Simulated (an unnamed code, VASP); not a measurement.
# Co in VASP and in the unnamed code

The input INCAR:

```
PREC = Accurate
ENCUT = 600
EDIFF = 1E-7
ISMEAR = 0
SIGMA = 0.01
LREAL = False
LASPH = True
NELM = 150
ALGO = Normal
ISIF = 3
LWAVE = False
LCHARG = False
ISPIN = 2
MAGMOM = 2 2
LORBIT = 11
LMAXMIX = 4
LDAU = True
LDAUTYPE = 2
LDAUL = 2
LDAUU = 7
LDAUJ = 0
LDAUPRINT = 1
GGA = PE
IBRION = 2
NSW = 80
EDIFFG = -0.02
```

KPOINTS

```
Automatic mesh
0
Gamma
  12 12 7
```

File POSCAR:

```
Co
1.0
    2.2948014300      0.0000000000      0.0000000000
   -1.1474007150      1.9873563350      0.0000000000
    0.0000000000      0.0000000000      3.7328994900
Co
2
Direct
    0.6666666667      0.3333333333      0.7500000000
    0.3333333333      0.6666666667      0.2500000000
```

Contents of input.yaml:

```yaml
crystal:
  lattice:
    - [2.29480143, 0.0, 0.0]
    - [-1.147400715, 1.987356335, 0.0]
    - [0.0, 0.0, 3.73289949]
  atoms:
    - { symbol: Co, position: [0.6666666667, 0.3333333333, 0.75], spin: 2.0 }
    - { symbol: Co, position: [0.3333333333, 0.6666666667, 0.25], spin: 2.0 }
kpoints:
  mp_grid: { grid: [12, 12, 7] }
scf:
  occupations: { method: gaussian, width: 0.01 }
hamiltonian:
  xc: pbe
  pseudopotentials: { kind: all_electron, lapw: { basis_error: 0.001 } }
  hubbard:
    sites: [{ species: Co, l: d, u_eff: 7.0 }]
    double_counting: fll
    projectors: ortho-atomic
magnetization:
  spin_polarized: true
output:
  forces: true
  stress: true
  hubbard: {}
relax:
  f_tol: 0.02
  max_steps: 60
  cell: {}
```

Change from the starting cell: volume scaled by 0.8.

Alike in both runs: task relaxation of cell and atoms; functional PBE; k mesh 12 × 12 × 7; occupations gaussian, width 0.01 eV; collinear spin; Hubbard terms Co d U = 7.0 eV.

|  | VASP | unnamed code |
| --- | --- | --- |
| version | VASP 6.6.1 | unnamed code |
| potentials or method | VASP PAW PBE potentials, release 64 (Co), cutoff 600 eV | all-electron LAPW, scalar-relativistic |

|  | VASP | unnamed code | unnamed code less VASP |
| --- | --- | --- | --- |
| gap on the k mesh at the Fermi level, each at its own relaxed structure (eV) | none | none | - |
| net moment per atom (μB) | 2.29 | 2.01 | -0.281 |
| size of the moment on the site where the two differ most (μB) | 2.38 | 1.97 | -0.410 |
| relaxed volume (Å³/atom) | 13.70 | 14.54 | +0.839 |
| relaxed cell length with the largest relative difference (Å) | 3.992 | 4.628 | +0.6355 |

The net moments are unlike, so the other rows may belong to different states. Site moments also hang on the region over which each program counts them. The programs project onto different local orbitals, so the same U acts differently, and such runs can settle in different states. A gap of «none» marks a metal or a gap that the smearing closes. The unnamed code ran all-electron here, and VASP with PAW potentials.

Noted on VASP's run: the volume moved by over 15 %. Noted on the unnamed code's run: the magnetic state may not be the lowest; the volume moved by over 15 %; U is the effective U less J, on atomic orbitals that reach past the spheres.

Time and hardware:

|  | VASP | unnamed code |
| --- | --- | --- |
| wall time | not given | 17 min |
| run on | 1 core | 2 threads |
| processor | Intel Xeon Platinum 8259CL (Skylake/Cascade Lake) | Intel Xeon at 2.7 GHz |
| launch command | `mpirun -np 1 vasp_std > vasp.out` | `dft run input.yaml --threads 2 --pin off --max-ram 6144MiB --backend cpu --events-out ev --progress --plain --runs-dir out` |

Each run was timed once on a shared host, so it is rough. The unnamed code's time covers its whole relaxation, of 19 steps. The unnamed code was a development build. These times show the scale of the cost.
